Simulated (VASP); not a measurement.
RaSe, 2 atoms in the cell. Symmetry: F-43m, No. 216, cubic system. Conventional cell: a = 7.718 Å, b = 7.718 Å, c = 7.718 Å, α = 90.00°, β = 90.00°, γ = 90.00°. Within 4.4 Å of Ra (site symmetry -43m) lie 4 Se at 3.34 Å. Se (site symmetry -43m) has 4 Ra at 3.34 Å within 4.4 Å. 

- Program: VASP 6.6.1
- Task: single point
- Functional: PBE
- Potentials or basis: VASP PAW PBE potentials, release 64 (Ra_sv, Se)
- Cutoff: 500 eV
- k mesh: 4 × 4 × 4
- Occupations: gaussian, width 0.05 eV
- Spin: no spin polarisation
- Dipole correction: no
- Further INCAR settings: ALGO = Normal; EDIFF = 1e-06; NBANDS = 15

Potentials or basis: VASP PAW PBE potentials, release 64 (Ra_sv, Se).

The run is started by

```console
$ cat potpaw_PBE.64/Ra_sv/POTCAR potpaw_PBE.64/Se/POTCAR > POTCAR
$ mpirun -np 1 vasp_std > vasp.out
```

Hardware: 1 thread of Intel(R) Xeon(R) Platinum 8259CL CPU @ 2.50GHz (Skylake/Cascade Lake), on a shared host.

Q: Estimate the wall time of this run.

A: Wall time 32 s on 1 thread of Intel(R) Xeon(R) Platinum 8259CL CPU @ 2.50GHz (Skylake/Cascade Lake) (shared host), peak memory 0.25 GiB. Counts: scf iterations 16, k points 8.
